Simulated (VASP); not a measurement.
# TiSe (P6/mmm) in VASP: notebook, part 2 of 2

VASP 6.6.1.

## 3. Single point, PBE

This run uses another cell than the first one, of 31.16 Å³/atom.

Contents of INCAR:

```
SYSTEM = TiSe
PREC = Accurate
ENCUT = 500
EDIFF = 1E-6
ISMEAR = 0
SIGMA = 0.1
LREAL = .FALSE.
LASPH = .TRUE.
NELM = 120
ALGO = Normal
ISIF = 2
LWAVE = .FALSE.
LCHARG = .FALSE.
GGA = PE
NBANDS = 36
GGA_COMPAT = .FALSE.
```

Contents of KPOINTS:

```
Automatic mesh
0
G
  12 12 4
  0 0 0
```

Contents of POSCAR:

```
TiSe
1.0
    5.2070342839      0.0000000000      0.0000000000
   -2.6035171419      4.5094239682      0.0000000000
    0.0000000000      0.0000000000      7.9619388457
Ti Se
3 3
Direct
    0.5000000000      0.0000000000      0.5000000000
    0.0000000000      0.5000000000      0.5000000000
    0.5000000000      0.5000000000      0.5000000000
    0.0000000000      0.0000000000      0.1470138047
    0.0000000000      0.0000000000      0.8529861953
    0.0000000000      0.0000000000      0.5000000000
```

Potentials or basis: VASP PAW PBE potentials, release 64 (Ti_sv, Se).

Run with:

```console
> cat potpaw_PBE.64/Ti_sv/POTCAR potpaw_PBE.64/Se/POTCAR > POTCAR
> mpirun -np 1 vasp_std > vasp.out
```

OUTCAR:

```text
SYSTEM = TiSe
   PREC = Accurate
   ENCUT = 500
   EDIFF = 1E-6
   ISMEAR = 0
   LREAL = .FALSE.
   LASPH = .TRUE.
   NELM = 120
   ISIF = 2
   GGA = PE

 ion  position               nearest neighbor table
   1  0.500  0.000  0.500-   3 2.60   3 2.60   2 2.60   2 2.60   6 2.60   6 2.60
   2  0.000  0.500  0.500-   6 2.60   6 2.60   1 2.60   1 2.60   3 2.60   3 2.60
   3  0.500  0.500  0.500-   1 2.60   1 2.60   6 2.60   6 2.60   2 2.60   2 2.60
   4  0.000  0.000  0.147-   5 2.34
   5  0.000  0.000  0.853-   4 2.34
   6  0.000  0.000  0.500-   2 2.60   2 2.60   3 2.60   3 2.60   1 2.60   1 2.60

  LATTYP: Found a hexagonal cell.
 ALAT       =     5.2070342839
 C/A-ratio  =     1.5290736361

  Lattice vectors:

 A1 = (   5.2070342839,   0.0000000000,   0.0000000000)
 A2 = (  -2.6035171419,   4.5094239682,   0.0000000000)
 A3 = (   0.0000000000,   0.0000000000,   7.9619388457)

Analysis of symmetry for initial positions (statically):
=====================================================================
 Subroutine PRICEL returns:
 Original cell was already a primitive cell.

 Routine SETGRP: Setting up the symmetry group for a
 hexagonal supercell.

 Subroutine GETGRP returns: Found 24 space group operations
 (whereof 24 operations were pure point group operations)
 out of a pool of 24 trial point group operations.

The static configuration has the point symmetry D_6h.

Analysis of symmetry for dynamics (positions and initial velocities):
=====================================================================
 Subroutine PRICEL returns:
 Original cell was already a primitive cell.

 Routine SETGRP: Setting up the symmetry group for a
 hexagonal supercell.

 Subroutine GETGRP returns: Found 24 space group operations
 (whereof 24 operations were pure point group operations)
 out of a pool of 24 trial point group operations.

The dynamic configuration has the point symmetry D_6h.
[... 122 lines left out ...]
   ISMEAR =     0;   SIGMA  =   0.10  broadening in eV -4-tet -1-fermi 0-gaus
   EFERMI_NEDOS =   21; number of points for ismear=-14 and -15
   IALGO  =     38    algorithm
   IMIX   =      4    mixing-type and parameters
     AMIX     =   0.40;   BMIX     =  1.00
     AMIX_MAG =   1.60;   BMIX_MAG =  1.00
  volume/ion in A,a.u.               =      31.16       210.27
  Fermi-wavevector in a.u.,A,eV,Ry     =   1.082171  2.045007 15.933708  1.171094
  Thomas-Fermi vector in A             =   2.218206
   LORBIT       =      0    0 simple, 1 ext, 2 COOP (PROOUT), +10 PAW based schemes
   GGA     = PE    functional components
   LHFCALC =     F    Hartree Fock is set to
   AEXX    =    0.0000 exact exchange contribution
   IVDW    =     0    specifies the selected vdW correction
   LEPSILON=     F    determine dielectric tensor
   LRPA    =     F    only Hartree local field effects (RPA)
 non-spin polarized calculation
 Gauss-broadening in eV      SIGMA  =   0.10
  energy-cutoff  :      500.00
  volume of cell :      186.95
 maximum number of plane-waves:      4806
 NGX is ok and might be reduce to    40
   NGX = 19   NGY = 19   NGZ = 29

 number of electron      54.0000003 magnetization

 Free energy of the ion-electron system (eV)
  ---------------------------------------------------
  ext. energy  EPLUGINS =         0.00000000
  ---------------------------------------------------
  free energy    TOTEN  =       -31.30854432 eV

  energy without entropy =      -31.28251353  energy(sigma->0) =      -31.29552892

 E-fermi :   2.4483     XC(G=0):  -7.9810

 val. band max:        2.4448821184   @ k =   0.4167   0.0833   0.0000
 cond. band min:       2.4532618233   @ k =   0.0833   0.0833   0.5000
 fundamental gap:      0.0083797048
 Fermi energy:         2.4482981909

 k-point     1 :       0.0000    0.0000    0.0000
  band No.  band energies     occupation
      1     -54.5824      2.00000
      2     -54.3748      2.00000
      3     -54.3748      2.00000
      4     -31.1948      2.00000
      5     -31.1017      2.00000
      6     -31.0821      2.00000
[... 925 lines left out ...]
     35       3.9859      0.00000
     36       4.1157      0.00000

 [... further k-points ...]
[... 5 lines left out ...]
  --------------------------------------------------------------------------------------
  -------------------------------------------------------------------------------------
  Total       -0.0178009     -0.0178009      0.0112963     -0.0000000      0.0000000      0.0000000
  in kB       -0.1525539     -0.1525539      0.0968092     -0.0000000      0.0000000      0.0000000
  external PRESSURE =      -0.0694329 kB  Pullay stress =       0.0000000 kB

 VOLUME and BASIS-vectors are now :
 -----------------------------------------------------------------------------
  energy-cutoff  :      500.00
  volume of cell :      186.95
      direct lattice vectors                 reciprocal lattice vectors
     5.207034284  0.000000000  0.000000000     0.192047900  0.110878907  0.000000000
    -2.603517142  4.509423968  0.000000000     0.000000000  0.221757814  0.000000000
     0.000000000  0.000000000  7.961938846     0.000000000  0.000000000  0.125597548

 POSITION                                       TOTAL-FORCE (eV/Angst)
 -----------------------------------------------------------------------------------
      2.60352      0.00000      3.98097        -0.000000      0.000000      0.000000
     -1.30176      2.25471      3.98097        -0.000000      0.000000      0.000000
      1.30176      2.25471      3.98097        -0.000000      0.000000      0.000000
      0.00000      0.00000      1.17051         0.000000      0.000000      0.009480
      0.00000      0.00000      6.79142         0.000000     -0.000000     -0.009480
      0.00000      0.00000      3.98097        -0.000000      0.000000      0.000000
 -----------------------------------------------------------------------------------
    total drift:                               -0.000000      0.000000     -0.000000

  FREE ENERGIE OF THE ION-ELECTRON SYSTEM (eV)
  ---------------------------------------------------
  free  energy   TOTEN  =       -31.3085443165 eV

  energy  without entropy=      -31.2825135270  energy(sigma->0) =      -31.29552892
```

OSZICAR:

```text
N       E                     dE             d eps       ncg     rms          rms(c)
DAV:   1     0.608146512593E+03    0.60815E+03   -0.25691E+04  4152   0.144E+03
DAV:   2     0.511078486138E+02   -0.55704E+03   -0.54249E+03  4308   0.435E+02
DAV:   3    -0.228842836654E+02   -0.73992E+02   -0.71899E+02  6704   0.140E+02
DAV:   4    -0.330138143242E+02   -0.10130E+02   -0.98945E+01  6704   0.434E+01
DAV:   5    -0.337333809621E+02   -0.71957E+00   -0.71836E+00  6068   0.101E+01    0.149E+01
DAV:   6    -0.324060295145E+02    0.13274E+01   -0.13365E+01  6324   0.235E+01    0.762E+00
DAV:   7    -0.316357258921E+02    0.77030E+00   -0.10812E+01  5624   0.123E+01    0.544E+00
DAV:   8    -0.312956158476E+02    0.34011E+00   -0.99346E-01  5204   0.703E+00    0.123E+00
DAV:   9    -0.313067984875E+02   -0.11183E-01   -0.17104E-01  6244   0.188E+00    0.712E-01
DAV:  10    -0.313078176507E+02   -0.10192E-02   -0.12647E-02  6064   0.638E-01    0.332E-01
DAV:  11    -0.313084624474E+02   -0.64480E-03   -0.27906E-03  5604   0.266E-01    0.108E-01
DAV:  12    -0.313085042878E+02   -0.41840E-04   -0.50002E-04  6460   0.123E-01    0.425E-02
DAV:  13    -0.313085387971E+02   -0.34509E-04   -0.71875E-05  5380   0.606E-02    0.147E-02
DAV:  14    -0.313085425031E+02   -0.37061E-05   -0.28079E-05  5860   0.222E-02    0.628E-03
DAV:  15    -0.313085439448E+02   -0.14416E-05   -0.40213E-06  4532   0.986E-03    0.284E-03
DAV:  16    -0.313085443165E+02   -0.37174E-06   -0.82920E-07  3328   0.492E-03
   1 F= -.31308544E+02 E0= -.31295529E+02  d E =-.260308E-01
```

stdout:

```text
POSCAR found type information on POSCAR TiSe
 POSCAR found :  2 types and       6 ions
 scaLAPACK will be used
 LDA part: xc-table for (Slater+PW92), standard interpolation
 POSCAR, INCAR and KPOINTS ok, starting setup
 FFT: planning ... GRIDC
 FFT: planning ... GRID_SOFT
 FFT: planning ... GRID
 WAVECAR not read
 entering main loop
```

Run time: 11 min. Hardware: 1 thread of Oxide Virtual Turin-like, shared host; peak memory 0.44 GiB.

What came out:

```
Free energy            : -31.3085 eV
Pressure               : 0.0 GPa
Largest force          : 0.009 eV/Å
Band gap on the k mesh : zero (bands 27 and 28 overlap by 0.51 eV)
```

Forces on the atoms (eV/Å):
```
Ti   0.000  0.000  0.000
Ti   0.000  0.000  0.000
Ti   0.000  0.000  0.000
Se   0.000  0.000  0.009
Se   0.000  0.000 -0.009
Se   0.000  0.000  0.000
```

Levels at points of the mesh, in eV from the Fermi level:
```tsv
k point	band 23	band 24	band 25	band 26	band 27	band 28	band 29	band 30	band 31	band 32
(0.00, 0.00, 0.00)	-1.71	-1.71	-1.40	-1.38	-1.38	-0.11	0.50	0.50	1.41	1.53
(0.50, 0.00, 0.00)	-1.57	-1.12	-0.83	-0.33	-0.12	0.27	0.57	0.61	0.90	0.91
(0.00, 0.00, 0.50)	-1.71	-1.40	-0.47	-0.41	-0.37	-0.37	-0.14	-0.14	1.32	1.54
(0.50, 0.00, 0.50)	-1.07	-0.74	-0.44	-0.22	-0.14	0.17	0.27	0.35	0.71	1.09
```

## 4. Single point, PBE

This run uses another cell than the first one, of 31.16 Å³/atom.

Contents of INCAR:

```
SYSTEM = TiSe
PREC = Accurate
ENCUT = 500
EDIFF = 1E-6
ISMEAR = 0
SIGMA = 0.1
LREAL = .False.
LASPH = .True.
NELM = 120
ALGO = Normal
ISIF = 2
LWAVE = .False.
LCHARG = .False.
GGA = PE
NBANDS = 36
GGA_COMPAT = .False.
```

Contents of KPOINTS:

```
regular mesh
0
Gamma
  12 12 6
  0 0 0
```

POSCAR is that of step 3.

Run with:

```console
> cat potpaw_PBE.64/Ti_sv/POTCAR potpaw_PBE.64/Se/POTCAR > POTCAR
> mpirun -np 1 vasp_std > vasp.out
```

It took 15 min on 1 thread of Oxide Virtual Turin-like, shared host; peak memory 0.51 GiB.

It converged, with:

| Property | Result |
| --- | --- |
| Free energy | -31.3108 eV |
| Pressure | 0.0 GPa |
| Largest force | 0.013 eV/Å |
| Band gap on the k mesh | zero (bands 27 and 28 overlap by 0.52 eV) |

Forces in eV/Å, atoms in the order of the input:
```
Ti   0.000  0.000  0.000
Ti   0.000  0.000  0.000
Ti   0.000  0.000  0.000
Se   0.000  0.000  0.013
Se   0.000  0.000 -0.013
Se   0.000  0.000  0.000
```

Levels at points of the mesh, in eV from the Fermi level:
```tsv
k point	band 24	band 25	band 26	band 27	band 28	band 29	band 30	band 31
(0.00, 0.00, 0.00)	-1.72	-1.41	-1.40	-1.40	-0.13	0.48	0.48	1.39
(0.50, 0.00, 0.00)	-1.15	-0.84	-0.34	-0.12	0.26	0.55	0.60	0.89
(0.00, 0.00, 0.50)	-1.41	-0.49	-0.43	-0.38	-0.38	-0.16	-0.16	1.30
(0.50, 0.00, 0.50)	-0.75	-0.46	-0.23	-0.15	0.16	0.26	0.34	0.69
```

## 5. The runs side by side

| spin | cell | k mesh | gap on the mesh (eV) | pressure (GPa) | largest force (eV/Å) |
| --- | --- | --- | --- | --- | --- |
| collinear | a = 4.296, b = 4.296, c = 8.193 Å, angles 90.0, 90.0, 120.0°, 6 atoms, atomic positions A | 6 × 6 × 2 | none | 58.0 | 4.97 |
| off | a = 5.207, b = 5.207, c = 7.962 Å, angles 90.0, 90.0, 120.0°, 6 atoms, atomic positions B | 12 × 12 × 4 | none | 0.0 | 0.01 |
| off | a = 5.207, b = 5.207, c = 7.962 Å, angles 90.0, 90.0, 120.0°, 6 atoms, atomic positions B | 12 × 12 × 6 | none | 0.0 | 0.01 |

Alike in all rows: task single point; level PBE; potentials or basis VASP PAW PBE potentials, release 64 (Ti_sv, Se); cutoff (eV) 500; smearing gaussian 0.1 eV.

Caveats: some runs use coarse meshes; this functional lacks dispersion, which binds layers or chains, so the pressure and a relaxed spacing across them are unreliable (at least some runs); forces of over 1 eV/Å act on the atoms, so gaps and moduli don't describe the material at rest (at least some runs).

Total energies depend on the potentials used, so only differences within one code and one set of settings carry meaning.
